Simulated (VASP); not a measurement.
# H6CSO in VASP: notebook

The runs below take H6CSO through single point, with PBE.

Program: VASP 6.6.1. These are calculated values, not measurements. Logs are shortened: lines on timing, memory, paths and dates and some standing lists are left out, and cuts for length are marked.

## Step 1: The cell of the first run

The cell holds a disordered packing, 36 atoms: a = 7.979 Å, b = 7.979 Å, c = 7.979 Å, α = 90.00°, β = 90.00°, γ = 90.00°.

## Step 2: Single point, PBE

Contents of INCAR:

```
SYSTEM = H6CSO
PREC = Accurate ; ENCUT = 520
EDIFF = 1E-6 ; ISMEAR = -1
SIGMA = 0.05 ; LREAL = Auto
LASPH = .TRUE. ; NELM = 60
ALGO = Normal ; ISIF = 2
LWAVE = .FALSE. ; LCHARG = .FALSE.
GGA = PE ; NBANDS = 68
```

Contents of KPOINTS:

```
regular mesh
0
G
  1 1 1
  0 0 0
```

Contents of POSCAR:

```
H6CSO
1.0
    7.9791120000      0.0000000000      0.0000000000
    0.0000000000      7.9791120000      0.0000000000
    0.0000000000      0.0000000000      7.9791120000
S H C O
4 24 4 4
Direct
    0.6909039502      0.2453405843      0.6846375887
   -0.1364688201      0.4061479523      0.2919247154
    0.6759398790      1.0169427375      0.2193602496
    0.0318832472      0.7677420746      1.0454421495
    0.6446456698      0.3028908480      0.5282542719
    0.6010568595      0.1023046174      0.6399960296
   -0.0258174093      0.5349718114      0.2455285751
   -0.0296273570      0.3431710195      0.4091307404
    0.6176752501      0.8652215936      0.2551035754
    0.8342908334      0.9495417535      0.1843187563
    0.0581894326      0.7049781981      0.8926431914
    0.1701818448      0.8576768944      1.0272446357
    0.4644125812      0.7062189376      0.9993217290
    0.4857934066      0.3776610731      0.8774284657
    0.6389432809      0.5674942274      1.0135213041
    0.5690733505      0.6346069588      0.8170708720
    0.1420834800      0.1307538984      0.1616345278
    0.4691875487      0.0571742821      0.0543042885
    0.3253745530      0.1154890419      0.2824374442
    0.2992438256      0.2951832234      0.1342003972
    0.8670889693      0.7028601679      0.6159958652
    1.1391117207      0.8644320320      0.4146576712
    1.0515957164      0.8073705445      0.7053917779
    0.8758117445      0.9261180943      0.5927977950
    0.3041441203      0.2287723245      0.6415876854
   -0.0491157412      0.1520469947      0.6146423311
    0.1627624728      0.3994680110      0.6552859516
    0.1539645013      0.2469197074      0.8028587642
    0.5252840166      0.6004427560      0.9402800713
    0.2722358077      0.1618099859      0.1632011181
    0.9589036976      0.8081099751      0.5940385346
    0.1727510530      0.2601667955      0.6680317308
    0.4141062314      0.4635603561      0.9378988539
    0.3459658167      0.0505068734      0.0354926714
    1.0441262135      0.7846236524      0.4360510292
    0.0600568083      0.1741797834      0.5531567924
```

Potentials or basis: VASP PAW PBE potentials, release 64 (S, H, C, O).

Launch:

```console
$ cat potpaw_PBE.64/S/POTCAR potpaw_PBE.64/H/POTCAR potpaw_PBE.64/C/POTCAR potpaw_PBE.64/O/POTCAR > POTCAR
$ mpirun -np 1 vasp_gam > vasp.out
```

OUTCAR:

```text
SYSTEM = H6CSO
   PREC = Accurate
   ENCUT = 520
   EDIFF = 1E-6
   ISMEAR = -1
   LREAL = Auto
   LASPH = .TRUE.
   NELM = 60
   ISIF = 2
   GGA = PE

 ion  position               nearest neighbor table
   1  0.691  0.245  0.685-   5 1.38   6 1.39
   2  0.864  0.406  0.292-   8 1.36   7 1.40
   3  0.676  0.017  0.219-   9 1.33  10 1.40
   4  0.032  0.768  0.045-  12 1.32  11 1.33
   5  0.645  0.303  0.528-   1 1.38
   6  0.601  0.102  0.640-   1 1.39
   7  0.974  0.535  0.246-   2 1.40
   8  0.970  0.343  0.409-   2 1.36
   9  0.618  0.865  0.255-   3 1.33
  10  0.834  0.950  0.184-   3 1.40
[... 16 lines left out ...]
  27  0.163  0.399  0.655-  32 1.12
  28  0.154  0.247  0.803-  32 1.09
  29  0.525  0.600  0.940-  16 1.08  13 1.08  15 1.11  33 1.41
  30  0.272  0.162  0.163-  17 1.07  19 1.11  20 1.11  34 1.47
  31  0.959  0.808  0.594-  21 1.13  24 1.15  23 1.16  35 1.44
  32  0.173  0.260  0.668-  28 1.09  25 1.10  27 1.12  36 1.46
  33  0.414  0.464  0.938-  14 1.01  29 1.41
  34  0.346  0.051  0.035-  18 1.00  30 1.47
  35  0.044  0.785  0.436-  22 1.00  31 1.44
  36  0.060  0.174  0.553-  26 1.02  32 1.46

  LATTYP: Found a simple cubic cell.
 ALAT       =     7.9791120000

  Lattice vectors:

 A1 = (   7.9791120000,   0.0000000000,   0.0000000000)
 A2 = (   0.0000000000,   7.9791120000,   0.0000000000)
 A3 = (   0.0000000000,   0.0000000000,   7.9791120000)

Analysis of symmetry for initial positions (statically):
=====================================================================
 Subroutine PRICEL returns:
 Original cell was already a primitive cell.

 Routine SETGRP: Setting up the symmetry group for a
 simple cubic supercell.

 Subroutine GETGRP returns: Found  1 space group operations
 (whereof  1 operations were pure point group operations)
 out of a pool of 48 trial point group operations.

The static configuration has the point symmetry C_1 .

Analysis of symmetry for dynamics (positions and initial velocities):
=====================================================================
 Subroutine PRICEL returns:
 Original cell was already a primitive cell.

 Routine SETGRP: Setting up the symmetry group for a
 simple cubic supercell.

 Subroutine GETGRP returns: Found  1 space group operations
 (whereof  1 operations were pure point group operations)
[... 147 lines left out ...]
   LREAL  =      T    real-space projection
   EDIFFG = 0.1E-04   stopping-criterion for IOM
   NSW    =      0    number of steps for IOM
   IBRION =     -1    ionic relax: 0-MD 1-quasi-New 2-CG
   NFREE  =      0    steps in history (QN), initial steepest desc. (CG)
   ISIF   =      2    stress and relaxation
   ISYM   =      2    0-nonsym 1-usesym 2-fastsym
   POTIM  = 0.5000    time-step for ionic-motion
   TEBEG  =    0.0;   TEEND  =   0.0 temperature during run
   PSTRESS=    0.0 pullay stress
   NELECT =      88.0000    total number of electrons
   NUPDOWN=      -1.0000    fix difference up-down
   EMIN   =  10.00;   EMAX   =-10.00  energy-range for DOS
   EFERMI =   0.00;   METHOD = LEGACY
   ISMEAR =    -1;   SIGMA  =   0.05  broadening in eV -4-tet -1-fermi 0-gaus
   EFERMI_NEDOS =   21; number of points for ismear=-14 and -15
   IALGO  =     38    algorithm
   IMIX   =      4    mixing-type and parameters
     AMIX     =   0.40;   BMIX     =  1.00
     AMIX_MAG =   1.60;   BMIX_MAG =  1.00
  volume/ion in A,a.u.               =      14.11        95.23
  Fermi-wavevector in a.u.,A,eV,Ry     =   0.912601  1.724567 11.331496  0.832841
  Thomas-Fermi vector in A             =   2.037016
   LORBIT       =      0    0 simple, 1 ext, 2 COOP (PROOUT), +10 PAW based schemes
   GGA     = PE    functional components
   LHFCALC =     F    Hartree Fock is set to
   AEXX    =    0.0000 exact exchange contribution
   IVDW    =     0    specifies the selected vdW correction
   LEPSILON=     F    determine dielectric tensor
   LRPA    =     F    only Hartree local field effects (RPA)
 non-spin polarized calculation
  energy-cutoff  :      520.00
  volume of cell :      508.00
 maximum number of plane-waves:      6807
 NGX is ok and might be reduce to    60
   NGX = 29   NGY = 29   NGZ = 29

 number of electron      88.0000001 magnetization

 Free energy of the ion-electron system (eV)
  ---------------------------------------------------
  ext. energy  EPLUGINS =         0.00000000
  ---------------------------------------------------
  free energy    TOTEN  =      -165.77256040 eV

  energy without entropy =     -165.77256040  energy(sigma->0) =     -165.77256040

 E-fermi :  -1.1429     XC(G=0):  -6.1975

 val. band max:       -2.3603451436   @ k =   0.0000   0.0000   0.0000
 cond. band min:       1.4357043454   @ k =   0.0000   0.0000   0.0000
 fundamental gap:      3.7960494890
 Fermi energy:        -1.1429475429

 k-point     1 :       0.0000    0.0000    0.0000
  band No.  band energies     occupation
      1     -22.0673      2.00000
      2     -21.9268      2.00000
      3     -21.8353      2.00000
      4     -21.6062      2.00000
      5     -15.7581      2.00000
      6     -15.3608      2.00000
[... 48 lines left out ...]
     55       4.1029      0.00000
     56       4.2207      0.00000
 [bands above 56 left out]

------------------------ aborting loop because EDIFF is reached ----------------------------------------

  FORCE on cell =-STRESS in cart. coord.  units (eV):
  Direction    XX          YY          ZZ          XY          YZ          ZX
  --------------------------------------------------------------------------------------
  -------------------------------------------------------------------------------------
  Total       -3.4728415     -0.2824257     -0.9688057      1.0678882     -0.6648029      0.4475524
  in kB      -10.9529690     -0.8907404     -3.0555090      3.3680047     -2.0967170      1.4115321
  external PRESSURE =      -4.9664061 kB  Pullay stress =       0.0000000 kB

 VOLUME and BASIS-vectors are now :
 -----------------------------------------------------------------------------
  energy-cutoff  :      520.00
  volume of cell :      508.00
      direct lattice vectors                 reciprocal lattice vectors
     7.979112000  0.000000000  0.000000000     0.125327229  0.000000000  0.000000000
     0.000000000  7.979112000  0.000000000     0.000000000  0.125327229  0.000000000
     0.000000000  0.000000000  7.979112000     0.000000000  0.000000000  0.125327229

 POSITION                                       TOTAL-FORCE (eV/Angst)
 -----------------------------------------------------------------------------------
      5.51280      1.95760      5.46280        -1.214538     -0.826517     -0.982148
      6.89021      3.24070      2.32930         0.605480      0.902031     -0.458241
      5.39340      0.13519      1.75030         1.238956      0.082024      0.077421
      0.25440      6.12590      0.36259        -0.544806     -0.393974      0.519085
      5.14370      2.41680      4.21500         0.452964      0.176674      0.575699
      4.79590      0.81630      5.10660         0.531038      0.592886      0.624957
[... 28 lines left out ...]
      0.35209      6.26060      3.47930         0.423241      0.201286     -0.047973
      0.47920      1.38980      4.41370        -0.051415      0.033138      1.482776
 -----------------------------------------------------------------------------------
    total drift:                                0.005763     -0.004235      0.001438

  FREE ENERGIE OF THE ION-ELECTRON SYSTEM (eV)
  ---------------------------------------------------
  free  energy   TOTEN  =      -165.7725603981 eV

  energy  without entropy=     -165.7725603980  energy(sigma->0) =     -165.77256040
```

Run time: 78 s. Hardware: 1 thread of Intel Xeon Platinum 8259CL at 2.50GHz (Skylake/Cascade Lake), shared host; peak memory 0.46 GiB.

What came out:

- Free energy: -165.7726 eV
- Pressure: -0.5 GPa
- Largest force: 1.912 eV/Å
- Band gap on the k mesh: 3.80 eV

Forces in eV/Å, atoms in the order of the input:
```
S   -1.215 -0.827 -0.982
S    0.605  0.902 -0.458
S    1.239  0.082  0.077
S   -0.545 -0.394  0.519
H    0.453  0.177  0.576
H    0.531  0.593  0.625
H   -0.716 -0.704  0.317
H   -0.021 -0.171 -0.064
H   -0.261 -0.532  0.086
H   -0.858  0.428  0.057
H   -0.127 -0.302 -0.411
H    0.831  0.669  0.123
H   -0.252  0.428  0.150
H   -1.250  0.458  0.615
H   -0.078  0.230  0.069
H    0.081  0.355 -0.862
H   -1.027  0.216  0.053
H   -0.493 -0.215 -0.241
H   -0.191  0.671  0.226
H   -0.167 -0.400  0.287
H    0.802  0.305 -0.513
H   -1.310 -0.524  0.870
H   -0.945  0.315 -1.205
H    1.007 -1.004  0.183
H   -0.105 -0.268 -0.199
H    1.018  0.458 -0.598
H   -0.016 -0.342 -0.421
H   -0.368 -0.841  0.119
C    0.811  0.025  0.963
C    1.364 -0.959 -0.472
C   -0.007  0.505  0.430
C   -0.061  1.246 -0.333
O    0.731 -1.419 -1.053
O    0.167  0.606  0.031
O    0.423  0.201 -0.048
O   -0.051  0.033  1.483
```

Levels at points of the mesh, in eV from the valence-band top:
| k point | band 42 | band 43 | band 44 | band 45 | band 46 | band 47 |
| --- | --- | --- | --- | --- | --- | --- |
| (0.00, 0.00, 0.00) | -0.44 | -0.32 | 0.00 | 3.80 | 4.13 | 4.62 |

Caveat: the k points lie up to 0.79 Å⁻¹ apart.

(Continued in part 2 of 4.)
